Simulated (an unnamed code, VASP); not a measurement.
One calculation of AgBr, two programs

INCAR

```
ALGO = Normal ; EDIFF = 1E-8
ENCUT = 400 ; GGA = CA
GGA_COMPAT = F ; ISIF = 2
ISMEAR = -1 ; LASPH = T
LCHARG = F ; LEFG = T
LREAL = F ; LWAVE = F
NBANDS = 16 ; NELM = 120
PREC = Accurate ; SIGMA = 0.02
```

Contents of KPOINTS:

```
k-points
0
Gamma
  7 7 7
```

File POSCAR:

```
AgBr
1.0
    0.0000000000      2.8921694793      2.8921694793
    2.8921694793      0.0000000000      2.8921694793
    2.8921694793      2.8921694793      0.0000000000
Ag Br
1 1
Direct
    0.0000000000      0.0000000000      0.0000000000
    0.5000000000      0.5000000000      0.5000000000
```

Input for the unnamed code:

```yaml
crystal:
  lattice:
    - [0.0, 2.8921694793, 2.8921694793]
    - [2.8921694793, 0.0, 2.8921694793]
    - [2.8921694793, 2.8921694793, 0.0]
  atoms:
    - { symbol: Ag, position: [0.0, 0.0, 0.0] }
    - { symbol: Br, position: [0.5, 0.5, 0.5] }
kpoints:
  mp_grid: { grid: [7, 7, 7] }
  band_path:
    path:
      - [0.0, 0.0, 0.0]
      - [0.5, 0.0, 0.5]
      - [0.625, 0.25, 0.625]
      - [0.375, 0.375, 0.75]
      - [0.0, 0.0, 0.0]
      - [0.5, 0.5, 0.5]
      - [0.5, 0.25, 0.75]
      - [0.5, 0.0, 0.5]
    npoints: 5
scf:
  occupations: { method: fermi_dirac, width: 0.02 }
hamiltonian:
  xc: lda
  pseudopotentials: { kind: paw }
output:
  forces: true
  stress: true
  eigenvalues: true
  efg: { contact_densities: true }
```

Alike in both runs: task electric field gradients; functional LDA; k mesh 7 × 7 × 7; occupations fermi-dirac, width 0.02 eV; no spin polarisation.

|  | VASP | unnamed code |
| --- | --- | --- |
| version | VASP 6.6.1 | unnamed code |
| potentials or method | VASP PAW LDA potentials, release 64 (Ag, Br) | PAW with the unnamed code's default frozen-core files, scalar-relativistic |
| plane-wave cutoff (eV) | 400 | 420 |
| valence electrons in the cell | 18 | 26 |

VASP gave:

| Item | Value |
| --- | --- |
| pressure (GPa) | -5.2 |

Estimate the unnamed code's values.

pressure (GPa): -5.1.

LDA's correlation is that of Perdew and Zunger in VASP and of Perdew and Wang (1992) in the unnamed code. VASP's potentials hold 18 valence electrons a cell and the unnamed code's 26, so a difference there can come from the potentials and not from the codes.
